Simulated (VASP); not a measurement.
# CaCuPdF6 (a cell with a defect) in VASP: single point with PBE+U

Aim: the single point of CaCuPdF6 (a cell with a defect) with PBE+U.

Everything below comes from runs of VASP 6.6.1. Logs are shortened: lines on timing, memory, paths and dates and some standing lists are left out, and cuts for length are marked.

### Step 1. The cell of the first run

The cell holds a defect, 9 atoms: a = 5.526 Å, b = 5.510 Å, c = 6.127 Å, α = 62.56°, β = 90.89°, γ = 61.65°.

### Step 2. Single point, PBE+U

Contents of INCAR:

```
PREC = Accurate
ENCUT = 520
EDIFF = 1E-6
ISMEAR = -1
SIGMA = 0.0668
LREAL = False
LASPH = True
NELM = 150
ALGO = Normal
ISIF = 2
LWAVE = False
LCHARG = True
LMAXMIX = 4
LDAU = True
LDAUTYPE = 2
LDAUL = -1 -1 2 2
LDAUU = 0 0 3.82 2.16
LDAUJ = 0 0 0 0
LDAUPRINT = 1
GGA = PE
LELF = True
LVHAR = True
NELECT = 74.0
NBANDS = 46
```

Contents of KPOINTS:

```
Automatic mesh
0
Gamma
  4 5 4
  0 0 0.5
```

Contents of POSCAR:

```
CaCuPdF6
1.0
    2.8351590000      4.7427610000      0.0013260000
   -2.8199660000      4.7339900000      0.0127820000
   -2.8357660000      1.5827020000      5.1956640000
Ca F Pd Cu
1 6 1 1
Direct
    0.5013490000      0.0060760000      0.4952210000
    0.2488660000      0.8390080000      0.7889670000
    0.8960500000      0.4795860000      0.7907710000
    0.6303530000      0.1153050000      0.7927970000
    0.7463390000      0.1682860000      0.2115440000
    0.0704330000      0.5506020000      0.2063430000
    0.3588570000      0.8962350000      0.2011590000
    0.0334420000      0.9706530000      0.0197430000
    0.7368830000      0.5075540000      0.1866540000
```

Potentials or basis: VASP PAW PBE potentials, release 64 (Ca_sv, F, Pd, Cu).

The run is started by

```bash
$ cat potpaw_PBE.64/Ca_sv/POTCAR potpaw_PBE.64/F/POTCAR potpaw_PBE.64/Pd/POTCAR potpaw_PBE.64/Cu/POTCAR > POTCAR
$ mpirun -np 1 vasp_std > vasp.out
```

OUTCAR:

```text
PREC = Accurate
   ENCUT = 520
   EDIFF = 1E-6
   ISMEAR = -1
   LREAL = False
   LASPH = True
   NELM = 150
   ISIF = 2
   GGA = PE
   NELECT = 74.0

 ion  position               nearest neighbor table
   1  0.501  0.006  0.495-   5 2.33   3 2.34   4 2.36   7 2.38   2 2.41   6 2.45
   2  0.249  0.839  0.789-   8 2.03   1 2.41
   3  0.896  0.480  0.791-   8 2.17   1 2.34
   4  0.630  0.115  0.793-   8 2.17   1 2.36
   5  0.746  0.168  0.212-   9 1.78   8 2.16   1 2.33
   6  0.070  0.551  0.206-   8 1.95   9 1.98   1 2.45
   7  0.359  0.896  0.201-   8 1.86   9 2.21   1 2.38
   8  0.033  0.971  0.020-   7 1.86   6 1.95   2 2.03   5 2.16   4 2.17   3 2.17
   9  0.737  0.508  0.187-   5 1.78   6 1.98   7 2.21

  LATTYP: Found a triclinic cell.
 ALAT       =     5.6551434054
 B/A-ratio  =     0.9743813279
 C/A-ratio  =     1.0808010771
 COS(alpha) =     0.0103985411
 COS(beta)  =     0.4599602475
 COS(gamma) =     0.5104363985

  Lattice vectors:

 A1 = (  -5.6551250000,  -0.0087710000,   0.0114560000)
 A2 = (  -2.8199660000,   4.7339900000,   0.0127820000)
 A3 = (  -2.8193590000,  -1.5914730000,  -5.1842080000)

Analysis of symmetry for initial positions (statically):
=====================================================================
 Subroutine PRICEL returns:
 Original cell was already a primitive cell.

 Routine SETGRP: Setting up the symmetry group for a
 triclinic supercell.

 Subroutine GETGRP returns: Found  1 space group operations
 (whereof  1 operations were pure point group operations)
 out of a pool of  2 trial point group operations.

The static configuration has the point symmetry C_1 .

Analysis of symmetry for dynamics (positions and initial velocities):
=====================================================================
 Subroutine PRICEL returns:
 Original cell was already a primitive cell.

 Routine SETGRP: Setting up the symmetry group for a
[... 212 lines left out ...]
 -0.0019 -0.0028  0.0035  0.9566 -0.0013
 -0.0073 -0.0031 -0.0112 -0.0013  0.9625

 occupancies and eigenvectors

  o =  0.9240  v = -0.5220 -0.0308 -0.7859  0.0372 -0.3280  0.0000  0.0000  0.0000  0.0000  0.0000      0.0000  0.0000  0.0000  0.0000  0.0000  0.0000  0.0000  0.0000  0.0000  0.0000
  o =  0.9240  v =  0.0000  0.0000  0.0000  0.0000  0.0000 -0.5220 -0.0308 -0.7859  0.0372 -0.3280      0.0000  0.0000  0.0000  0.0000  0.0000  0.0000  0.0000  0.0000  0.0000  0.0000
  o =  0.9458  v =  0.7944 -0.0005 -0.5212  0.3113  0.0198  0.0000  0.0000  0.0000  0.0000  0.0000      0.0000  0.0000  0.0000  0.0000  0.0000  0.0000  0.0000  0.0000  0.0000  0.0000
  o =  0.9458  v =  0.0000  0.0000  0.0000  0.0000  0.0000  0.7944 -0.0005 -0.5212  0.3113  0.0198      0.0000  0.0000  0.0000  0.0000  0.0000  0.0000  0.0000  0.0000  0.0000  0.0000
  o =  0.9551  v =  0.0000  0.0000  0.0000  0.0000  0.0000 -0.2477  0.5613  0.0780  0.7484  0.2397      0.0000  0.0000  0.0000  0.0000  0.0000  0.0000  0.0000  0.0000  0.0000  0.0000
  o =  0.9551  v = -0.2477  0.5613  0.0780  0.7484  0.2397  0.0000  0.0000  0.0000  0.0000  0.0000      0.0000  0.0000  0.0000  0.0000  0.0000  0.0000  0.0000  0.0000  0.0000  0.0000
  o =  0.9621  v = -0.0932 -0.7616  0.1979  0.5801 -0.1887  0.0000  0.0000  0.0000  0.0000  0.0000      0.0000  0.0000  0.0000  0.0000  0.0000  0.0000  0.0000  0.0000  0.0000  0.0000
  o =  0.9621  v =  0.0000  0.0000  0.0000  0.0000  0.0000 -0.0932 -0.7616  0.1979  0.5801 -0.1887      0.0000  0.0000  0.0000  0.0000  0.0000  0.0000  0.0000  0.0000  0.0000  0.0000
  o =  0.9682  v =  0.0000  0.0000  0.0000  0.0000  0.0000 -0.1624 -0.3226 -0.2559 -0.0714  0.8939      0.0000  0.0000  0.0000  0.0000  0.0000  0.0000  0.0000  0.0000  0.0000  0.0000
  o =  0.9682  v = -0.1624 -0.3226 -0.2559 -0.0714  0.8939  0.0000  0.0000  0.0000  0.0000  0.0000      0.0000  0.0000  0.0000  0.0000  0.0000  0.0000  0.0000  0.0000  0.0000  0.0000

 number of electron      74.0000004 magnetization

 Free energy of the ion-electron system (eV)
  ---------------------------------------------------
  ext. energy  EPLUGINS =         0.00000000
  ---------------------------------------------------
  free energy    TOTEN  =       -34.95962214 eV

  energy without entropy =      -34.95214612  energy(sigma->0) =      -34.95588413

 E-fermi :   2.0632     XC(G=0):  -9.0923

 val. band max:        1.7867581919   @ k =   0.0000   0.0000   0.3750
 cond. band min:       2.3172745707   @ k =   0.5000  -0.0000   0.3750
 fundamental gap:      0.5305163787
 Fermi energy:         2.0632134375

 k-point     1 :      -0.0000    0.0000    0.1250
  band No.  band energies     occupation
      1     -39.1098      2.00000
      2     -23.1711      2.00000
      3     -22.5027      2.00000
      4     -22.4106      2.00000
      5     -21.2206      2.00000
      6     -20.7859      2.00000
[... 1165 lines left out ...]
     45       7.8095      0.00000
     46       8.5818      0.00000

 [... further k-points ...]

------------------------ aborting loop because EDIFF is reached ----------------------------------------

  FORCE on cell =-STRESS in cart. coord.  units (eV):
  Direction    XX          YY          ZZ          XY          YZ          ZX
  --------------------------------------------------------------------------------------
  -------------------------------------------------------------------------------------
  Total       14.1275382     13.9144714      7.9010326     -3.9059371     -2.4099633     -2.8378408
  in kB      162.8336085    160.3778061     91.0670798    -45.0197215    -27.7771696    -32.7088734
  external PRESSURE =     138.0928314 kB  Pullay stress =       0.0000000 kB

 VOLUME and BASIS-vectors are now :
 -----------------------------------------------------------------------------
  energy-cutoff  :      520.00
  volume of cell :      139.01
      direct lattice vectors                 reciprocal lattice vectors
     2.835159000  4.742761000  0.001326000     0.176798273  0.105141984  0.064467237
    -2.819966000  4.733990000  0.012782000    -0.177256546  0.105997665 -0.129034673
    -2.835766000  1.582702000  5.195664000     0.000390953 -0.000287601  0.192769170

 POSITION                                       TOTAL-FORCE (eV/Angst)
 -----------------------------------------------------------------------------------
     -0.00006      3.19033      2.57374        -0.090791     -0.147619      1.070437
     -3.89773      6.40087      4.11026         2.663390      0.784250     -2.443212
     -1.05441      7.77166      4.11590        -0.776365      0.345460     -1.006518
     -0.78619      4.79023      4.12142         0.842642      0.423399      0.048200
      1.04154      4.67118      1.10225        -0.882847     -2.190402      1.716493
     -1.93813      3.26717      1.07922         1.697397     -2.069325      2.595754
     -2.08038      6.26312      1.05709         1.032739      1.780971      1.796397
     -2.69838      4.78492      0.11503        -3.603809     -0.529724     -3.277295
      0.12859      6.19303      0.97726        -0.882356      1.602991     -0.500256
 -----------------------------------------------------------------------------------
    total drift:                               -0.001030      0.001600     -0.001393

  FREE ENERGIE OF THE ION-ELECTRON SYSTEM (eV)
  ---------------------------------------------------
  free  energy   TOTEN  =       -34.9596221421 eV

  energy  without entropy=      -34.9521461206  energy(sigma->0) =      -34.95588413
```

OSZICAR:

```text
N       E                     dE             d eps       ncg     rms          rms(c)
DAV:   1     0.941915232434E+03    0.94192E+03   -0.37059E+04  3680   0.175E+03
DAV:   2     0.869504649822E+02   -0.85496E+03   -0.80752E+03  4070   0.480E+02
DAV:   3    -0.328385735731E+02   -0.11979E+03   -0.11687E+03  4532   0.192E+02
[... 10 lines left out ...]
DAV:  14    -0.349596025087E+02   -0.12430E-04   -0.30930E-03  5324   0.638E-01    0.715E-02
DAV:  15    -0.349596731249E+02   -0.70616E-04   -0.11632E-03  5420   0.477E-01    0.762E-02
DAV:  16    -0.349596189382E+02    0.54187E-04   -0.44853E-04  5228   0.328E-01    0.148E-02
DAV:  17    -0.349596220380E+02   -0.30998E-05   -0.40005E-05  5362   0.408E-02    0.111E-02
DAV:  18    -0.349596221020E+02   -0.63965E-07   -0.12365E-05  4056   0.455E-02    0.530E-03
DAV:  19    -0.349596221421E+02   -0.40051E-07   -0.94853E-07  2194   0.104E-02
   1 F= -.34959622E+02 E0= -.34955884E+02  d E =-.747602E-02
```

Run time: 3.1 min. Hardware: 1 thread of Intel Xeon 6975P-C (Granite Rapids), shared host; peak memory 0.43 GiB.

Results:

```
Free energy   : -34.9596 eV
Largest force : 4.900 eV/Å
```

Forces in eV/Å, atoms in the order of the input:
```
Ca  -0.091 -0.148  1.070
F    2.663  0.784 -2.443
F   -0.776  0.345 -1.007
F    0.843  0.423  0.048
F   -0.883 -2.190  1.716
F    1.697 -2.069  2.596
F    1.033  1.781  1.796
Pd  -3.604 -0.530 -3.277
Cu  -0.882  1.603 -0.500
```

Levels at points of the mesh, in eV from the Fermi level:
```csv
k point,band 33,band 34,band 35,band 36,band 37,band 38,band 39,band 40,band 41,band 42
"(0.00, 0.00, 0.12)",-1.67,-1.56,-1.21,-1.18,-0.38,0.41,1.38,4.14,4.21,4.30
```

Eigenvalues of the final occupation matrices:
| site | spin | trace | eigenvalues |
| --- | --- | --- | --- |
| site 8 d | 1 | 4.43 | 0.38 0.99 1.00 1.00 1.06 |
| site 8 d | 2 | 4.43 | 0.38 0.99 1.00 1.00 1.06 |
| site 9 d | 1 | 4.76 | 0.92 0.95 0.96 0.96 0.97 |
| site 9 d | 2 | 4.76 | 0.92 0.95 0.96 0.96 0.97 |

Caveat: the cell carries a net charge on a neutralising background, which shifts energy and pressure; the cell is charged against a uniform background, so pressure and absolute levels hang on convention.
